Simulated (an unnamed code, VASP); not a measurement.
**Al3RuN in VASP and in the unnamed code**

```
Al Ru N
1.0
     6.07724    0.00000    0.00000
     0.00000    3.02710    0.00000
     0.00000    0.00000    6.60832
Al Ru N
6 2 2
Direct
  0.97888 0.50000 0.20471
  0.52112 0.50000 0.20471
  0.02112 0.50000 0.79529
  0.47888 0.50000 0.79529
  0.75000 0.00000 0.54277
  0.25000 0.00000 0.45723
  0.25000 0.00000 0.02581
  0.75000 0.00000 0.97419
  0.00000 0.50000 0.50000
  0.50000 0.50000 0.50000
```

Change from the starting cell: the structure that the rattled cell fell into.

Alike in both runs: task relaxation of cell and atoms; functional PBE; k mesh 6 × 10 × 6; occupations gaussian, width 0.1 eV; no spin polarisation.

|  | VASP | unnamed code |
| --- | --- | --- |
| version | VASP 6.6.1 | unnamed code |
| potentials or method | VASP PAW PBE potentials, release 64 (Al, Ru_pv, N) | scalar-relativistic, plane waves, PAW |
| plane-wave cutoff (eV) | 600 | 420 |
| valence electrons in the cell | 56 | 60 |

|  | VASP | unnamed code | unnamed code less VASP |
| --- | --- | --- | --- |
| gap on the k mesh at the Fermi level, each at its own relaxed structure (eV) | none | none | - |
| relaxed volume (Å³/atom) | 12.14 | 12.16 | +0.013 |
| relaxed length of the cell vector where the two differ most in proportion (Å) | 6.605 | 6.608 | +0.0032 |

A gap of «none» marks a metal or a gap that the smearing closes. VASP's potentials hold 56 valence electrons a cell and the unnamed code's 60, so a difference there can come from the potentials and not from the codes.

How long it took:

- unnamed code: 51 s of wall time on 1 thread of an AMD EPYC 7R43 (Zen 3), started by `dft run input.yaml --threads 1 --pin off --max-ram 2560MiB --backend cpu --events-out ev --progress --plain --runs-dir out`.

Each time is that of a single run on a shared host, so it is rough. The unnamed code's time covers its whole relaxation, of 2 steps. The unnamed code was a development build.
